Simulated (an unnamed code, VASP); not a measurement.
One calculation of InPd, two programs

```xyz
2
Lattice="3.3049 0.0000 0.0000 0.0000 3.3049 0.0000 0.0000 0.0000 3.3049" Properties=species:S:1:pos:R:3 pbc="T T T"
In    1.6525    1.6525    1.6525
Pd    0.0000    0.0000    0.0000
```

Alike in both runs: functional PBE; k mesh 12 × 12 × 12; occupations gaussian, width 0.1 eV; no spin polarisation.

The unnamed code relaxed the structure, and its values are those at the end. VASP's run is a single point on that final structure, the one shown.

```csv
,VASP,unnamed code
version,VASP 6.6.1,unnamed code
potentials or method,"VASP PAW PBE potentials, release 64 (In_d, Pd), cutoff 500 eV","scalar-relativistic, plane waves, PAW"
valence electrons in the cell,23,31
```

VASP gave:

- gap on the k mesh at the Fermi level (eV): none
- pressure (GPa): 0.1

Estimate the unnamed code's values.

gap on the k mesh at the Fermi level (eV): none; pressure (GPa): 0.0.

A gap of «none» marks a metal or a gap that the smearing closes. VASP's potentials hold 23 valence electrons a cell and the unnamed code's 31, so a difference there can come from the potentials and not from the codes.
